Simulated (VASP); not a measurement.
# Bi (Fd-3m) in VASP: a series of runs, part 2 of 2

VASP 6.6.1. Earlier steps stand in the parts before.

**4. Relaxation of cell and atoms, r2SCAN**

This run uses another cell than the first one, of 43.00 Å³/atom.

Input file POSCAR:

```
Bi
1.0
    0.0000000000      3.5033007048      3.5033007048
    3.5033007048      0.0000000000      3.5033007048
    3.5033007048      3.5033007048      0.0000000000
Bi
2
Direct
    0.1250000000      0.1250000000      0.1250000000
    0.8750000000      0.8750000000      0.8750000000
```

Input file INCAR.step1:

```
PREC = Accurate
ENCUT = 550
ISMEAR = -1
SIGMA = 0.1
LREAL = F
LASPH = T
NELM = 120
GGA = PE
ALGO = Normal
EDIFF = 1E-5
LWAVE = T
LCHARG = F
GGA_COMPAT = F
IBRION = 2
ISIF = 3
EDIFFG = -0.005
NELMIN = 4
NSW = 100
```

Input file INCAR.step2:

```
PREC = Accurate
ENCUT = 550
EDIFF = 1E-7
ISMEAR = -1
SIGMA = 0.1
LREAL = F
LASPH = T
NELM = 120
ALGO = Normal
ISIF = 3
LWAVE = F
LCHARG = F
METAGGA = R2SCAN
LMIXTAU = T
IBRION = 2
NSW = 80
EDIFFG = -0.01
ISTART = 1
GGA_COMPAT = F
NELMIN = 4
```

Input file KPOINTS:

```
Automatic mesh
0
Gamma
  8 8 8
```

Potentials or basis: VASP PAW PBE potentials, release 64 (Bi_d).

Command:

```bash
$ cat potpaw_PBE.64/Bi_d/POTCAR > POTCAR
$ cp INCAR.step1 INCAR
$ mpirun -np 1 vasp_std > vasp.out
$ cp INCAR.step2 INCAR
$ mpirun -np 1 vasp_std > vasp.out
```

OUTCAR:

```text
PREC = Accurate
   ENCUT = 550
   EDIFF = 1E-7
   ISMEAR = -1
   LREAL = F
   LASPH = T
   NELM = 120
   ISIF = 3
   METAGGA = R2SCAN
   IBRION = 2
   NSW = 80
   EDIFFG = -0.01
   ISTART = 1
   NELMIN = 4

 ion  position               nearest neighbor table
   1  0.125  0.125  0.125-   2 3.03   2 3.03   2 3.03   2 3.03
   2  0.875  0.875  0.875-   1 3.03   1 3.03   1 3.03   1 3.03

  LATTYP: Found a face centered cubic cell.
 ALAT       =     7.0066014096

  Lattice vectors:

 A1 = (   0.0000000000,   3.5033007048,   3.5033007048)
 A2 = (   3.5033007048,   0.0000000000,   3.5033007048)
 A3 = (   3.5033007048,   3.5033007048,   0.0000000000)

Analysis of symmetry for initial positions (statically):
=====================================================================
 Subroutine PRICEL returns:
 Original cell was already a primitive cell.

 Routine SETGRP: Setting up the symmetry group for a
 face centered cubic supercell.

 Subroutine GETGRP returns: Found 48 space group operations
 (whereof 12 operations were pure point group operations)
 out of a pool of 48 trial point group operations.

The static configuration has the point symmetry D_3d.
 The point group associated with its full space group is O_h .

Analysis of symmetry for dynamics (positions and initial velocities):
=====================================================================
 Subroutine PRICEL returns:
 Original cell was already a primitive cell.

 Routine SETGRP: Setting up the symmetry group for a
 face centered cubic supercell.

 Subroutine GETGRP returns: Found 48 space group operations
 (whereof 12 operations were pure point group operations)
 out of a pool of 48 trial point group operations.

The dynamic configuration has the point symmetry D_3d.
 The point group associated with its full space group is O_h .

 Subroutine INISYM returns: Found 48 space group operations
 (whereof 12 operations are pure point group operations),
 and found     1 'primitive' translations

----------------------------------------------------------------------------------------

                                     Primitive cell

  volume of cell :      85.9928

  direct lattice vectors                    reciprocal lattice vectors
     0.000000000  3.503300705  3.503300705    -0.142722547  0.142722547  0.142722547
     3.503300705  0.000000000  3.503300705     0.142722547 -0.142722547  0.142722547
     3.503300705  3.503300705  0.000000000     0.142722547  0.142722547 -0.142722547

  length of vectors
     4.954415370  4.954415370  4.954415370     0.247202703  0.247202703  0.247202703

  position of ions in fractional coordinates (direct lattice)
     0.125000000  0.125000000  0.125000000
     0.875000000  0.875000000  0.875000000

  ion indices of the primitive-cell ions
   primitive index   ion index
                 1           1
                 2           2

----------------------------------------------------------------------------------------

 KPOINTS: Automatic mesh

Automatic generation of k-mesh.
[... 28 lines left out ...]
  0.125000  0.125000  0.000000      6.000000
[... 16 lines left out ...]
  0.500000  0.250000  0.125000     48.000000
 -0.375000  0.250000  0.125000     24.000000
 [... further k-points ...]
   k-points           NKPTS =     29   k-points in BZ     NKDIM =     29   number of bands    NBANDS=     19
   number of dos      NEDOS =    301   number of ions     NIONS =      2
   total plane-waves  NPLWV =  64000
   dimension x,y,z NGX =    40 NGY =   40 NGZ =   40
   dimension x,y,z NGXF=    80 NGYF=   80 NGZF=   80
   ions per type =               2
   NGX,Y,Z   is equivalent  to a cutoff of  13.42, 13.42, 13.42 a.u.
   NGXF,Y,Z  is equivalent  to a cutoff of  26.84, 26.84, 26.84 a.u.
 SYSTEM =  unknown system
   PREC   = accura    normal or accurate (medium, high low for compatibility)
   ISTART =      1    job   : 0-new  1-cont  2-samecut
   ICHARG =      0    charge: 1-file 2-atom 10-const
   ISPIN  =      1    spin polarized calculation?
   LNONCOLLINEAR =      F non collinear calculations
   LSORBIT =      F    spin-orbit coupling
   LASPH  =      T    aspherical Exc in radial PAW
   ENCUT  =  550.0 eV  40.42 Ry    6.36 a.u.   9.47  9.47  9.47*2*pi/ulx,y,z
   NELM   =    120;   NELMIN=  4; NELMDL=  0     # of ELM steps
   EDIFF  = 0.1E-06   stopping-criterion for ELM
   LREAL  =      F    real-space projection
   EDIFFG = -.1E-01   stopping-criterion for IOM
   NSW    =     80    number of steps for IOM
   IBRION =      2    ionic relax: 0-MD 1-quasi-New 2-CG
   NFREE  =      1    steps in history (QN), initial steepest desc. (CG)
   ISIF   =      3    stress and relaxation
   ISYM   =      2    0-nonsym 1-usesym 2-fastsym
   POTIM  = 0.5000    time-step for ionic-motion
   TEBEG  =    0.0;   TEEND  =   0.0 temperature during run
   PSTRESS=    0.0 pullay stress
   NELECT =      30.0000    total number of electrons
   NUPDOWN=      -1.0000    fix difference up-down
   EMIN   =  10.00;   EMAX   =-10.00  energy-range for DOS
   EFERMI =   0.00;   METHOD = LEGACY
   ISMEAR =    -1;   SIGMA  =   0.10  broadening in eV -4-tet -1-fermi 0-gaus
   EFERMI_NEDOS =   21; number of points for ismear=-14 and -15
   IALGO  =     38    algorithm
   IMIX   =      4    mixing-type and parameters
     AMIX     =   0.40;   BMIX     =  1.00
     AMIX_MAG =   1.60;   BMIX_MAG =  1.00
  volume/ion in A,a.u.               =      43.00       290.15
  Fermi-wavevector in a.u.,A,eV,Ry     =   1.152465  2.177844 18.070933  1.328176
  Thomas-Fermi vector in A             =   2.289116
   LORBIT       =      0    0 simple, 1 ext, 2 COOP (PROOUT), +10 PAW based schemes
   METAGGA = R2SCAN    functional components
   LHFCALC =     F    Hartree Fock is set to
   AEXX    =    0.0000 exact exchange contribution
   IVDW    =     0    specifies the selected vdW correction
   LEPSILON=     F    determine dielectric tensor
   LRPA    =     F    only Hartree local field effects (RPA)
 conjugate gradient relaxation of ions
 non-spin polarized calculation
  energy-cutoff  :      550.00
  volume of cell :       85.99
 maximum number of plane-waves:      2565
 NGX is ok and might be reduce to    40

--------------------------------------- Ionic step        1  -------------------------------------------

 number of electron      30.0000001 magnetization

 Free energy of the ion-electron system (eV)
  ---------------------------------------------------
  ext. energy  EPLUGINS =         0.00000000
  ---------------------------------------------------
  free energy    TOTEN  =      -116.42672507 eV

  energy without entropy =     -116.38441040  energy(sigma->0) =     -116.40556773

------------------------ aborting loop because EDIFF is reached ----------------------------------------

  FORCE on cell =-STRESS in cart. coord.  units (eV):
  Direction    XX          YY          ZZ          XY          YZ          ZX
  --------------------------------------------------------------------------------------
  -------------------------------------------------------------------------------------
  Total        2.0423743      2.0423743      2.0423743      0.0000000      0.0000000      0.0000000
  in kB       38.0525422     38.0525422     38.0525422      0.0000000      0.0000000      0.0000000
  external PRESSURE =      38.0525422 kB  Pullay stress =       0.0000000 kB
[... 59 lines left out ...]
--------------------------------------- Ionic step        3  -------------------------------------------

 number of electron      29.9999990 magnetization

 Free energy of the ion-electron system (eV)
  ---------------------------------------------------
  ext. energy  EPLUGINS =         0.00000000
  ---------------------------------------------------
  free energy    TOTEN  =      -116.52129209 eV

  energy without entropy =     -116.48362857  energy(sigma->0) =     -116.50246033

 E-fermi :   3.6243     XC(G=0):  -8.5590

 val. band max:        3.5510089213   @ k =   0.2500   0.2500   0.0000
 cond. band min:       3.6882047006   @ k =  -0.3750   0.5000   0.1250
 fundamental gap:      0.1371957794
 Fermi energy:         3.6243323535

 k-point     1 :       0.0000    0.0000    0.0000
  band No.  band energies     occupation
      1     -19.9015      2.00000
      2     -19.9015      2.00000
      3     -19.9015      2.00000
      4     -19.8550      2.00000
      5     -19.8550      2.00000
      6     -19.6676      2.00000
[... 505 lines left out ...]
      6     -19.7423      2.00000
[... 11 lines left out ...]
     18       6.9074      0.00000
     19       9.2362      0.00000

 [... further k-points ...]

------------------------ aborting loop because EDIFF is reached ----------------------------------------

  FORCE on cell =-STRESS in cart. coord.  units (eV):
  Direction    XX          YY          ZZ          XY          YZ          ZX
  --------------------------------------------------------------------------------------
  -------------------------------------------------------------------------------------
  Total        0.0041701      0.0041701      0.0041701      0.0000000     -0.0000000     -0.0000000
  in kB        0.0705719      0.0705719      0.0705719      0.0000000     -0.0000000     -0.0000000
  external PRESSURE =       0.0705719 kB  Pullay stress =       0.0000000 kB
[... 17 lines left out ...]
  FREE ENERGIE OF THE ION-ELECTRON SYSTEM (eV)
  ---------------------------------------------------
  free  energy   TOTEN  =      -116.5212920939 eV

  energy  without entropy=     -116.4836285695  energy(sigma->0) =     -116.50246033

 reached required accuracy - stopping structural energy minimisation
```

Run time: 18 min. Hardware: 1 thread of Oxide Virtual Turin-like, shared host; peak memory 0.25 GiB.

Results:

```yaml
Free_energy: -116.5213 eV
Relaxed_volume: 47.34 Å³/atom
Relaxed_cell: a = 5.116 Å, b = 5.116 Å, c = 5.116 Å, α = 60.00°, β = 60.00°, γ = 60.00°
Space_group_after_relaxing_to_0.1_Å: Fd-3m (No. 227)
Energy_gained_by_relaxing: 47.3 meV/atom
Ionic_steps: 3
Pressure_after_relaxing: 0.0 GPa
Band_gap_on_the_k_mesh: zero (bands 15 and 16 overlap by 1.05 eV)
```

The path:
```
step  energy change (eV)  largest force (eV/Å)  pressure (GPa)  volume (Å³)
   1              0.0000                0.0000            3.81        85.99
   2             -0.0738                0.0000           -1.37        99.34
   3             -0.0946                0.0000            0.01        94.67
```

Final structure:
```
CELL_PARAMETERS angstrom
0.00000 3.61741 3.61741
3.61741 0.00000 3.61741
3.61741 3.61741 0.00000
ATOMIC_POSITIONS crystal
Bi 0.12500 0.12500 0.12500
Bi 0.87500 0.87500 0.87500
```

Caveat: the PAW data sets were made with another functional, which shifts forces and pressure a little; spin-orbit coupling is left out, which moves the levels of the heavy elements.

**5. The runs side by side**

```csv
task,spin,cell,k mesh,gap on the mesh (eV),pressure (GPa)
single point,"non-collinear, zero start, SOC","a = 5.117 Å, angles 60.0°, 2 atoms",8 × 8 × 8,-,0.6
single point,off,"a = 5.117 Å, angles 60.0°, 2 atoms",12 × 12 × 12,none,-0.1
relaxation of cell and atoms,off,"relaxed from a = 4.954 Å, angles 60.0°, 2 atoms",8 × 8 × 8,none,0.0
```

Alike in all rows: level r2SCAN; potentials or basis VASP PAW PBE potentials, release 64 (Bi_d); cutoff (eV) 550; smearing fermi-dirac 0.1 eV.

Caveats: the PAW data sets were made with another functional, which shifts forces and pressure a little; spin-orbit coupling is left out, which moves the levels of the heavy elements (at least some runs).

Total energies depend on the potentials used, so only differences within one code and one set of settings carry meaning.

The gap in the log of VASP goes by the Fermi energy; the results here count the filled bands.